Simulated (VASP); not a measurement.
Input of a VASP 6.6.1 run:

File INCAR:

```
SYSTEM = Y
PREC = Accurate
ENCUT = 500
EDIFF = 1E-7
ISMEAR = 0
SIGMA = 0.1
LREAL = .False.
LASPH = .True.
NELM = 120
ALGO = Normal
ISIF = 3
LWAVE = .False.
LCHARG = .False.
GGA = PE
IBRION = 2
NSW = 90
EDIFFG = -0.04
GGA_COMPAT = .False.
NELMIN = 4
```

Contents of KPOINTS:

```
regular mesh
0
Gamma
  6 6 6
  0 0 0
```

Contents of POSCAR:

```
Y
1.0
    3.3096463870      0.0000000000      0.0000000000
    0.0000000000      3.3096463870      0.0000000000
    0.0000000000      0.0000000000      3.0927666066
Y
1
Direct
    0.5000000000      0.5000000000      0.5000000000
```

Potentials or basis: VASP PAW PBE potentials, release 64 (Y_sv).

Launch:

```console
$ cat potpaw_PBE.64/Y_sv/POTCAR > POTCAR
$ mpirun -np 1 vasp_std > vasp.out
```

What does it give for the band gap on the k mesh?

Zero (an odd number of electrons rules out a gap without spin polarisation).

Predict the relaxed cell.

a = 3.299 Å, b = 3.299 Å, c = 3.190 Å, α = 90.00°, β = 90.00°, γ = 90.00°.

The path:
```csv
step,energy change (eV),largest force (eV/Å),pressure (GPa),volume (Å³)
1,0.0000,0.0000,0.83,33.88
2,-0.0102,0.0000,-0.08,34.73
```

The PBE cell relaxation behind this took 22 s of wall time on one MPI rank of Intel Xeon 8481C. The host was shared with other jobs.
